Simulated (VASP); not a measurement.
# In3Cu (Pm-3m) in VASP: settings compared, part 2 of 2

VASP 6.6.1.

### Step 3. Single point, PBE

Input file INCAR:

```
SYSTEM = In3Cu
PREC = Accurate
ENCUT = 600
EDIFF = 1E-6
ISMEAR = -4
SIGMA = 0.1
LREAL = .False.
LASPH = .True.
NELM = 120
ALGO = Normal
ISIF = 2
LWAVE = .False.
LCHARG = .False.
GGA = PE
NBANDS = 33
GGA_COMPAT = .False.
```

Input file KPOINTS:

```
regular mesh
0
Gamma
  4 4 4
  0 0 0
```

Input file POSCAR:

```
In3Cu
1.0
    4.4827670000      0.0000000000      0.0000000000
    0.0000000000      4.4827670000      0.0000000000
    0.0000000000      0.0000000000      4.4827670000
In Cu
3 1
Direct
    0.0000000000      0.5000000000      0.5000000000
    0.5000000000      0.0000000000      0.5000000000
    0.5000000000      0.5000000000      0.0000000000
    0.0000000000      0.0000000000      0.0000000000
```

Potentials or basis: VASP PAW PBE potentials, release 64 (In_d, Cu).

The run is started by

```bash
> cat potpaw_PBE.64/In_d/POTCAR potpaw_PBE.64/Cu/POTCAR > POTCAR
> mpirun -np 1 vasp_std > vasp.out
```

OUTCAR:

```text
SYSTEM = In3Cu
   PREC = Accurate
   ENCUT = 600
   EDIFF = 1E-6
   ISMEAR = -4
   LREAL = .False.
   LASPH = .True.
   NELM = 120
   ISIF = 2
   GGA = PE

 ion  position               nearest neighbor table
   1  0.000  0.500  0.500-   2 3.17   3 3.17   4 3.17   3 3.17   4 3.17   2 3.17   4 3.17   4 3.17
                             2 3.17   3 3.17   3 3.17   2 3.17
   2  0.500  0.000  0.500-   1 3.17   3 3.17   4 3.17   3 3.17   4 3.17   1 3.17   3 3.17   3 3.17
                             1 3.17   4 3.17   4 3.17   1 3.17
   3  0.500  0.500  0.000-   1 3.17   2 3.17   4 3.17   1 3.17   2 3.17   2 3.17   4 3.17   2 3.17
                             1 3.17   4 3.17   1 3.17   4 3.17
   4  0.000  0.000  0.000-   1 3.17   2 3.17   3 3.17   1 3.17   2 3.17   1 3.17   3 3.17   1 3.17
                             2 3.17   3 3.17   2 3.17   3 3.17

  LATTYP: Found a simple cubic cell.
 ALAT       =     4.4827670000

  Lattice vectors:

 A1 = (   4.4827670000,   0.0000000000,   0.0000000000)
 A2 = (   0.0000000000,   4.4827670000,   0.0000000000)
 A3 = (   0.0000000000,   0.0000000000,   4.4827670000)

Analysis of symmetry for initial positions (statically):
=====================================================================
 Subroutine PRICEL returns:
 Original cell was already a primitive cell.

 Routine SETGRP: Setting up the symmetry group for a
 simple cubic supercell.

 Subroutine GETGRP returns: Found 48 space group operations
 (whereof 48 operations were pure point group operations)
 out of a pool of 48 trial point group operations.

The static configuration has the point symmetry O_h .

Analysis of symmetry for dynamics (positions and initial velocities):
=====================================================================
 Subroutine PRICEL returns:
 Original cell was already a primitive cell.

 Routine SETGRP: Setting up the symmetry group for a
 simple cubic supercell.

 Subroutine GETGRP returns: Found 48 space group operations
 (whereof 48 operations were pure point group operations)
 out of a pool of 48 trial point group operations.

The dynamic configuration has the point symmetry O_h .

 Subroutine INISYM returns: Found 48 space group operations
 (whereof 48 operations are pure point group operations),
 and found     1 'primitive' translations

----------------------------------------------------------------------------------------

                                     Primitive cell

  volume of cell :      90.0821

  direct lattice vectors                    reciprocal lattice vectors
     4.482767000  0.000000000  0.000000000     0.223076506  0.000000000  0.000000000
     0.000000000  4.482767000  0.000000000     0.000000000  0.223076506  0.000000000
     0.000000000  0.000000000  4.482767000     0.000000000  0.000000000  0.223076506

  length of vectors
     4.482767000  4.482767000  4.482767000     0.223076506  0.223076506  0.223076506

  position of ions in fractional coordinates (direct lattice)
     0.000000000  0.500000000  0.500000000
     0.500000000  0.000000000  0.500000000
     0.500000000  0.500000000  0.000000000
     0.000000000  0.000000000  0.000000000

  ion indices of the primitive-cell ions
   primitive index   ion index
[... 32 lines left out ...]

 Following reciprocal coordinates:
            Coordinates               Weight
  0.000000  0.000000  0.000000      1.000000
  0.250000  0.000000  0.000000      6.000000
  0.500000  0.000000  0.000000      3.000000
  0.250000  0.250000  0.000000     12.000000
  0.500000  0.250000  0.000000     12.000000
  0.500000  0.500000  0.000000      3.000000
  0.250000  0.250000  0.250000      8.000000
  0.500000  0.250000  0.250000     12.000000
  0.500000  0.500000  0.250000      6.000000
  0.500000  0.500000  0.500000      1.000000
   k-points           NKPTS =     10   k-points in BZ     NKDIM =     10   number of bands    NBANDS=     33
   number of dos      NEDOS =    301   number of ions     NIONS =      4
   total plane-waves  NPLWV =  46656
   dimension x,y,z NGX =    36 NGY =   36 NGZ =   36
   dimension x,y,z NGXF=    72 NGYF=   72 NGZF=   72
   ions per type =               3   1
   NGX,Y,Z   is equivalent  to a cutoff of  13.35, 13.35, 13.35 a.u.
   NGXF,Y,Z  is equivalent  to a cutoff of  26.70, 26.70, 26.70 a.u.
 SYSTEM =  In3Cu
   PREC   = accura    normal or accurate (medium, high low for compatibility)
   ISTART =      0    job   : 0-new  1-cont  2-samecut
   ICHARG =      2    charge: 1-file 2-atom 10-const
   ISPIN  =      1    spin polarized calculation?
   LNONCOLLINEAR =      F non collinear calculations
   LSORBIT =      F    spin-orbit coupling
   LASPH  =      T    aspherical Exc in radial PAW
   ENCUT  =  600.0 eV  44.10 Ry    6.64 a.u.   8.95  8.95  8.95*2*pi/ulx,y,z
   NELM   =    120;   NELMIN=  2; NELMDL= -5     # of ELM steps
   EDIFF  = 0.1E-05   stopping-criterion for ELM
   LREAL  =      F    real-space projection
   EDIFFG = 0.1E-04   stopping-criterion for IOM
   NSW    =      0    number of steps for IOM
   IBRION =     -1    ionic relax: 0-MD 1-quasi-New 2-CG
   NFREE  =      0    steps in history (QN), initial steepest desc. (CG)
   ISIF   =      2    stress and relaxation
   ISYM   =      2    0-nonsym 1-usesym 2-fastsym
   POTIM  = 0.5000    time-step for ionic-motion
   TEBEG  =    0.0;   TEEND  =   0.0 temperature during run
   PSTRESS=    0.0 pullay stress
   NELECT =      50.0000    total number of electrons
   NUPDOWN=      -1.0000    fix difference up-down
   EMIN   =  10.00;   EMAX   =-10.00  energy-range for DOS
   EFERMI =   0.00;   METHOD = LEGACY
   ISMEAR =    -4;   SIGMA  =   0.10  broadening in eV -4-tet -1-fermi 0-gaus
   EFERMI_NEDOS =   21; number of points for ismear=-14 and -15
   IALGO  =     38    algorithm
   IMIX   =      4    mixing-type and parameters
     AMIX     =   0.40;   BMIX     =  1.00
     AMIX_MAG =   1.60;   BMIX_MAG =  1.00
  volume/ion in A,a.u.               =      22.52       151.98
  Fermi-wavevector in a.u.,A,eV,Ry     =   1.345402  2.542441 24.627987  1.810106
  Thomas-Fermi vector in A             =   2.473318
   LORBIT       =      0    0 simple, 1 ext, 2 COOP (PROOUT), +10 PAW based schemes
   GGA     = PE    functional components
   LHFCALC =     F    Hartree Fock is set to
   AEXX    =    0.0000 exact exchange contribution
   IVDW    =     0    specifies the selected vdW correction
   LEPSILON=     F    determine dielectric tensor
   LRPA    =     F    only Hartree local field effects (RPA)
 non-spin polarized calculation
 Fermi weights with tetrahedron method witout Bloechl corrections
  energy-cutoff  :      600.00
  volume of cell :       90.08
 maximum number of plane-waves:      3024
 NGX is ok and might be reduce to    36

 number of electron      50.0000054 magnetization

 Free energy of the ion-electron system (eV)
  ---------------------------------------------------
  ext. energy  EPLUGINS =         0.00000000
  ---------------------------------------------------
  free energy    TOTEN  =        -9.89615803 eV

  energy without entropy =       -9.89615803  energy(sigma->0) =       -9.89615803

 E-fermi :   7.6107     XC(G=0): -10.6191

 val. band max:        8.0582275531   @ k =   0.5000   0.0000   0.0000
 cond. band min:       6.2835562150   @ k =   0.5000   0.5000   0.5000
 fundamental gap:     -1.7746713381
 Fermi energy:         7.6106920730

 k-point     1 :       0.0000    0.0000    0.0000
  band No.  band energies     occupation
      1      -7.2973      2.00000
      2      -7.2878      2.00000
      3      -7.2878      2.00000
      4      -7.2878      2.00000
      5      -7.0746      2.00000
      6      -7.0746      2.00000
[... 349 lines left out ...]
     32      17.9585      0.00000
     33      17.9586      0.00000

------------------------ aborting loop because EDIFF is reached ----------------------------------------

  FORCE on cell =-STRESS in cart. coord.  units (eV):
  Direction    XX          YY          ZZ          XY          YZ          ZX
  --------------------------------------------------------------------------------------
  -------------------------------------------------------------------------------------
  Total        1.1960711      1.1960711      1.1960711     -0.0000000     -0.0000000      0.0000000
  in kB       21.2730172     21.2730172     21.2730172     -0.0000000     -0.0000000      0.0000000
  external PRESSURE =      21.2730172 kB  Pullay stress =       0.0000000 kB

 VOLUME and BASIS-vectors are now :
 -----------------------------------------------------------------------------
  energy-cutoff  :      600.00
  volume of cell :       90.08
      direct lattice vectors                 reciprocal lattice vectors
     4.482767000  0.000000000  0.000000000     0.223076506  0.000000000  0.000000000
     0.000000000  4.482767000  0.000000000     0.000000000  0.223076506  0.000000000
     0.000000000  0.000000000  4.482767000     0.000000000  0.000000000  0.223076506

 POSITION                                       TOTAL-FORCE (eV/Angst)
 -----------------------------------------------------------------------------------
      0.00000      2.24138      2.24138         0.000000      0.000000      0.000000
      2.24138      0.00000      2.24138         0.000000      0.000000      0.000000
      2.24138      2.24138      0.00000         0.000000      0.000000      0.000000
      0.00000      0.00000      0.00000         0.000000      0.000000      0.000000
 -----------------------------------------------------------------------------------
    total drift:                                0.000000      0.000000      0.000000

  FREE ENERGIE OF THE ION-ELECTRON SYSTEM (eV)
  ---------------------------------------------------
  free  energy   TOTEN  =        -9.8961580254 eV

  energy  without entropy=       -9.8961580254  energy(sigma->0) =       -9.89615803
```

OSZICAR:

```text
N       E                     dE             d eps       ncg     rms          rms(c)
DAV:   1     0.496269152334E+03    0.49627E+03   -0.25761E+04   660   0.246E+03
DAV:   2     0.436518751465E+02   -0.45262E+03   -0.44075E+03   660   0.512E+02
DAV:   3    -0.888909302198E+01   -0.52541E+02   -0.51367E+02   746   0.198E+02
DAV:   4    -0.109181434687E+02   -0.20291E+01   -0.20208E+01   796   0.439E+01
DAV:   5    -0.110204941799E+02   -0.10235E+00   -0.10234E+00  1093   0.893E+00    0.113E+01
DAV:   6    -0.128823104639E+02   -0.18618E+01   -0.26800E+01   729   0.823E+01    0.102E+01
DAV:   7    -0.100792308133E+02    0.28031E+01   -0.73194E+00   777   0.396E+01    0.409E+00
DAV:   8    -0.101253055709E+02   -0.46075E-01   -0.31230E+00   825   0.273E+01    0.426E+00
DAV:   9    -0.989625705150E+01    0.22905E+00   -0.95341E-01   890   0.162E+01    0.705E-01
DAV:  10    -0.989613713013E+01    0.11992E-03   -0.60342E-02   923   0.270E+00    0.390E-01
DAV:  11    -0.989622412409E+01   -0.86994E-04   -0.31583E-03  1042   0.471E-01    0.333E-01
DAV:  12    -0.989689404455E+01   -0.66992E-03   -0.12984E-03   963   0.623E-01    0.442E-01
DAV:  13    -0.989630925696E+01    0.58479E-03   -0.56103E-04   900   0.414E-01    0.136E-01
DAV:  14    -0.989615814522E+01    0.15111E-03   -0.34661E-04   877   0.275E-01    0.318E-02
DAV:  15    -0.989615776963E+01    0.37560E-06   -0.50455E-05   797   0.540E-02    0.272E-03
DAV:  16    -0.989615802542E+01   -0.25580E-06   -0.17685E-06   541   0.888E-03
   1 F= -.98961580E+01 E0= -.98961580E+01  d E =0.000000E+00
```

Run time: 58 s. Hardware: 1 thread of Intel Xeon 8481C, shared host; peak memory 0.21 GiB.

Results:

* Free energy: -9.8962 eV
* Pressure: 2.1 GPa
* Band gap on the k mesh: zero (bands 25 and 26 overlap by 4.38 eV)

Caveat: spin-orbit coupling is left out, which moves the levels of the heavy elements; tetrahedron occupations give inexact forces and stress in metals.

### Step 4. Single point, RPBE+U

This run uses another cell than the first one, of 20.13 Å³/atom.

Input file INCAR:

```
SYSTEM = In3Cu
PREC     = Accurate       ! precision mode
ENCUT    = 820            ! plane-wave cutoff, eV
EDIFF    = 1E-6           ! SCF threshold, eV
ISMEAR   = 0              ! smearing method
SIGMA    = 0.1            ! smearing width, eV
LREAL    = .FALSE.        ! projectors in reciprocal space
LASPH    = .TRUE.         ! aspherical terms in the spheres
NELM     = 200            ! most SCF steps
ALGO     = Normal         ! electronic algorithm
ISIF     = 2              ! what is computed and relaxed
LWAVE    = .FALSE.        ! write WAVECAR
LCHARG   = .FALSE.        ! write CHGCAR
LMAXMIX  = 4              ! l up to which the mixer works
LDAU     = .TRUE.         ! DFT+U
LDAUTYPE = 1            
LDAUL    = 2 -1           ! shell
LDAUU    = 6.9 0          ! U, eV
LDAUJ    = 0.55 0       
LDAUPRINT= 1            
GGA      = RP             ! functional
NBANDS   = 37             ! bands
GGA_COMPAT= .FALSE.
```

Input file KPOINTS:

```
regular mesh
0
G
  3 3 3
  0 0 0
```

Input file POSCAR:

```
In3Cu
1.0
    4.3184245796      0.0000000000      0.0000000000
    0.0000000000      4.3184245796      0.0000000000
    0.0000000000      0.0000000000      4.3184245796
In Cu
3 1
Direct
    0.0000000000      0.5000000000      0.5000000000
    0.5000000000      0.0000000000      0.5000000000
    0.5000000000      0.5000000000      0.0000000000
    0.0000000000      0.0000000000      0.0000000000
```

Potentials or basis: VASP PAW PBE potentials, release 64 (In_d, Cu_sv_GW).

The run is started by

```bash
> cat potpaw_PBE.64/In_d/POTCAR potpaw_PBE.64/Cu_sv_GW/POTCAR > POTCAR
> mpirun -np 1 vasp_std > vasp.out
```

Run time: 31 s. Hardware: 1 thread of AMD EPYC 7R13 (Zen 3), shared host; peak memory 0.22 GiB.

Results (log left out):

- Free energy: -7.9968 eV
- Pressure: 4.9 GPa
- Band gap on the k mesh: zero (bands 29 and 30 overlap by 1.23 eV)

Levels at points of the mesh, in eV from the Fermi level:
| k point | band 27 | band 28 | band 29 | band 30 | band 31 | band 32 |
| --- | --- | --- | --- | --- | --- | --- |
| (0.00, 0.00, 0.00) | -1.81 | -1.81 | -0.13 | -0.13 | 0.52 | 5.86 |

Eigenvalues of the final occupation matrices:
| site | spin | trace | eigenvalues |
| --- | --- | --- | --- |
| site 1 d | 1 | 5.00 | 0.99 1.00 1.00 1.00 1.00 |
| site 1 d | 2 | 5.00 | 0.99 1.00 1.00 1.00 1.00 |
| site 2 d | 1 | 5.00 | 0.99 1.00 1.00 1.00 1.00 |
| site 2 d | 2 | 5.00 | 0.99 1.00 1.00 1.00 1.00 |
| site 3 d | 1 | 5.00 | 0.99 1.00 1.00 1.00 1.00 |
| site 3 d | 2 | 5.00 | 0.99 1.00 1.00 1.00 1.00 |

Caveat: the k points lie up to 0.48 Å⁻¹ apart, too coarse for converged energies and pressures of a metal; the PAW data sets were made with another functional, which shifts forces and pressure a little; spin-orbit coupling is left out, which moves the levels of the heavy elements; U without spin polarisation on a metal has little footing; the U is typed as a test and isn't derived for this compound.

### Step 5. Single point, PBE

Input file INCAR:

```
PREC = Accurate
ENCUT = 600
EDIFF = 1E-6
ISMEAR = -1
SIGMA = 0.34
LREAL = F
LASPH = T
NELM = 120
ALGO = Normal
ISIF = 2
LWAVE = F
LCHARG = F
GGA = PE
NBANDS = 33
GGA_COMPAT = F
```

Input file KPOINTS:

```
regular mesh
0
Gamma
  4 4 4
```

Input file POSCAR:

```
In3Cu
1.0
    4.4827670000      0.0000000000      0.0000000000
    0.0000000000      4.4827670000      0.0000000000
    0.0000000000      0.0000000000      4.4827670000
In Cu
3 1
Direct
    0.0000000000      0.5000000000      0.5000000000
    0.5000000000      0.0000000000      0.5000000000
    0.5000000000      0.5000000000      0.0000000000
    0.0000000000      0.0000000000      0.0000000000
```

Potentials or basis: VASP PAW PBE potentials, release 64 (In_d, Cu).

The run is started by

```bash
> cat potpaw_PBE.64/In_d/POTCAR potpaw_PBE.64/Cu/POTCAR > POTCAR
> mpirun -np 1 vasp_std > vasp.out
```

Wall time 46 s (1 thread of Intel Xeon 8481C, shared host); peak memory 0.21 GiB.

It converged, with:

```yaml
Free_energy: -10.9980 eV
Pressure: 1.2 GPa
Band_gap_on_the_k_mesh: zero (bands 25 and 26 overlap by 4.20 eV)
```

Levels at points of the mesh, in eV from the Fermi level:
| k point | band 21 | band 22 | band 23 | band 24 | band 25 | band 26 | band 27 | band 28 | band 29 | band 30 |
| --- | --- | --- | --- | --- | --- | --- | --- | --- | --- | --- |
| (0.00, 0.00, 0.00) | -2.54 | -1.84 | -1.84 | -1.84 | -0.76 | -0.76 | 0.51 | 5.06 | 5.06 | 5.06 |
| (0.50, 0.00, 0.00) | -2.54 | -2.51 | -0.70 | 0.43 | 0.43 | 0.96 | 1.10 | 1.10 | 2.26 | 2.52 |
| (0.50, 0.50, 0.00) | -2.71 | -2.50 | -2.41 | -2.30 | 2.23 | 2.27 | 2.89 | 2.89 | 2.98 | 2.98 |
| (0.50, 0.50, 0.50) | -2.89 | -2.89 | -2.47 | -2.47 | -1.97 | -1.97 | -1.97 | -1.22 | 9.70 | 9.70 |

Caveat: so wide a smearing shifts energies and pressures; spin-orbit coupling is left out, which moves the levels of the heavy elements.

### Step 6. Single point, PBEsol

This run uses another cell than the first one, of 26.35 Å³/atom.

Input file INCAR:

```
PREC     = Accurate       # precision mode
ENCUT    = 600            # plane-wave cutoff, eV
EDIFF    = 1E-6           # SCF threshold, eV
ISMEAR   = 0              # smearing method
SIGMA    = 0.1            # smearing width, eV
LREAL    = F              # projectors in reciprocal space
LASPH    = T              # aspherical terms in the spheres
NELM     = 120            # most SCF steps
ALGO     = Normal         # electronic algorithm
ISIF     = 2              # what is computed and relaxed
LWAVE    = F              # write WAVECAR
LCHARG   = F              # write CHGCAR
GGA      = PS             # functional
NBANDS   = 33             # bands
GGA_COMPAT= F
```

Input file KPOINTS:

```
Automatic mesh
0
Gamma
  4 4 4
```

Input file POSCAR:

```
In3Cu
1.0
    4.7236181948      0.0000000000      0.0000000000
    0.0000000000      4.7236181948      0.0000000000
    0.0000000000      0.0000000000      4.7236181948
In Cu
3 1
Direct
    0.0000000000      0.5000000000      0.5000000000
    0.5000000000      0.0000000000      0.5000000000
    0.5000000000      0.5000000000      0.0000000000
    0.0000000000      0.0000000000      0.0000000000
```

Potentials or basis: VASP PAW PBE potentials, release 64 (In_d, Cu).

The run is started by

```bash
> cat potpaw_PBE.64/In_d/POTCAR potpaw_PBE.64/Cu/POTCAR > POTCAR
> mpirun -np 1 vasp_std > vasp.out
```

Wall time 45 s (1 thread of Intel Xeon 8481C, shared host); peak memory 0.25 GiB.

It converged, with:

```yaml
Free_energy: -12.0280 eV
Pressure: -7.1 GPa
Band_gap_on_the_k_mesh: zero (bands 25 and 26 overlap by 3.50 eV)
```

Levels at points of the mesh, in eV from the Fermi level:
```
           k point  band 23  band 24  band 25  band 26  band 27  band 28
(0.00, 0.00, 0.00)    -1.34    -1.34    -1.06    -1.06     0.42     4.63
(0.50, 0.00, 0.00)    -1.25     0.56     0.56     0.57     1.23     1.23
(0.50, 0.50, 0.00)    -1.95    -1.87     1.81     2.15     2.59     2.59
(0.50, 0.50, 0.50)    -1.99    -1.99    -1.69    -1.69    -1.69    -1.03
```

Caveat: the cell stands under tension; the PAW data sets were made with another functional, which shifts forces and pressure a little; spin-orbit coupling is left out, which moves the levels of the heavy elements.

### Step 7. The runs side by side

| level | potentials or basis | U | cell | k mesh | cutoff (eV) | smearing | LDAUTYPE | hund's J | gap on the mesh (eV) | pressure (GPa) |
| --- | --- | --- | --- | --- | --- | --- | --- | --- | --- | --- |
| BLYP+U | VASP PAW PBE potentials, release 64 (In_d, Cu_sv_GW) | In d U = 5.8 eV, J = 0.34 eV | a = 4.483 Å, 4 atoms | 2 × 2 × 2 | 820 | gaussian 0.1 eV | 1 | 0.34 | none | 7.5 |
| PBE | VASP PAW PBE potentials, release 64 (In_d, Cu) | - | a = 4.483 Å, 4 atoms | 4 × 4 × 4 | 600 | tetrahedron | - | - | none | 2.1 |
| RPBE+U | VASP PAW PBE potentials, release 64 (In_d, Cu_sv_GW) | In d U = 6.9 eV, J = 0.55 eV | a = 4.318 Å, 4 atoms | 3 × 3 × 3 | 820 | gaussian 0.1 eV | 1 | 0.55 | none | 4.9 |
| PBE | VASP PAW PBE potentials, release 64 (In_d, Cu) | - | a = 4.483 Å, 4 atoms | 4 × 4 × 4 | 600 | fermi-dirac 0.34 eV | - | - | none | 1.2 |
| PBEsol | VASP PAW PBE potentials, release 64 (In_d, Cu) | - | a = 4.724 Å, 4 atoms | 4 × 4 × 4 | 600 | gaussian 0.1 eV | - | - | none | -7.1 |

Alike in all rows: task single point; no spin polarisation.

Caveats: some runs use coarse meshes; spin-orbit coupling is left out, which moves the levels of the heavy elements; the PAW data sets were made with another functional, which shifts forces and pressure a little (at least some runs); U without spin polarisation on a metal has little footing (at least some runs); the U is typed as a test and isn't derived for this compound (at least some runs); tetrahedron occupations give inexact forces and stress in metals (at least some runs); so wide a smearing shifts energies and pressures (at least some runs); the cell stands under tension (at least some runs).

Total energies depend on the potentials used, so only differences within one code and one set of settings carry meaning.

The gap in the log of VASP goes by the Fermi energy; the results here count the filled bands.